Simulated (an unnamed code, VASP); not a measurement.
## La3Hf: VASP beside the unnamed code

```xyz
4
Lattice="4.9640 0.0000 0.0000 0.0000 4.9640 0.0000 0.0000 0.0000 4.9640" Properties=species:S:1:pos:R:3 pbc="T T T"
Hf    0.0000    0.0000    0.0000
La    0.0000    2.4820    2.4820
La    2.4820    0.0000    2.4820
La    2.4820    2.4820    0.0000
```

Alike in both runs: functional PBE; k mesh 7 × 7 × 7; occupations methfessel-paxton of order 1, width 0.0342 eV; no spin polarisation.

The unnamed code relaxed the structure, and its values are those at the end. VASP's run is a single point on that final structure, the one shown.

|  | VASP | unnamed code |
| --- | --- | --- |
| version | VASP 6.6.1 | unnamed code |
| potentials or method | VASP PAW PBE potentials, release 64 (Hf_pv, La) | PAW plane waves |
| plane-wave cutoff (eV) | 500 | 420 |
| valence electrons in the cell | 43 | 59 |

|  | VASP | unnamed code | unnamed code less VASP |
| --- | --- | --- | --- |
| pressure (GPa) | 2.1 | 2.1 | -0.01 |

VASP's potentials hold 43 valence electrons a cell and the unnamed code's 59, so a difference there can come from the potentials and not from the codes. The unnamed code's warnings: stress scf threshold loose.

Neither program's run includes spin-orbit coupling.

Cost of the runs:

|  | VASP | unnamed code |
| --- | --- | --- |
| wall time | not given | 12 s |
| run on | 1 core | 2 threads |
| processor | Intel Xeon 8259CL | Arm Neoverse V1 |
| launch command | `mpirun -np 1 vasp_std > vasp.out` | `dft run input.yaml --threads 2 --pin off --max-ram 3584MiB --backend cpu --events-out ev --progress --plain --runs-dir out` |

Each time is that of a single run on a shared host, so it is rough. The unnamed code's time covers its whole relaxation. The unnamed code was a development build. These times show the scale of the cost.
